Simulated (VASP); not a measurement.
Input of a VASP 6.6.1 run:

Contents of INCAR:

```
SYSTEM = Ag
  PREC = Accurate
  ENCUT = 520
  EDIFF = 1E-6
  ISMEAR = 0
  SIGMA = 0.15
  LREAL = .FALSE.
  LASPH = .TRUE.
  NELM = 100
  ALGO = Fast
  ISIF = 2
  LWAVE = .FALSE.
  LCHARG = .TRUE.
  GGA = PE
  LELF = .TRUE.
  LVHAR = .TRUE.
  NBANDS = 12
```

Contents of KPOINTS:

```
regular mesh
0
G
  20 20 20
  0 0 0
```

The input POSCAR:

```
Ag
1.0
    0.0000000000      1.9920225000      2.0431000000
    1.9920225000      0.0000000000      2.0431000000
    1.9920225000      1.9920225000      0.0000000000
Ag
1
Direct
    0.0000000000      0.0000000000      0.0000000000
```

Potentials or basis: VASP PAW PBE potentials, release 64 (Ag).

Command:

```console
$ cat potpaw_PBE.64/Ag/POTCAR > POTCAR
$ mpirun -np 1 vasp_std > vasp.out
```

(1) Estimate the band gap on the k mesh.

(2) Estimate the pressure.

Answers

(1) zero (an odd number of electrons rules out a gap without spin polarisation).

(2) 11.4 GPa.

Caveat: the cell differs from its parent crystal (strain -0.025 along x and y, +0.000 along z); the cell stands under pressure.

The PBE single point behind this needed 2.3 min of wall time on one MPI rank of Intel Xeon Platinum 8375C (Ice Lake). The host was shared with other jobs.
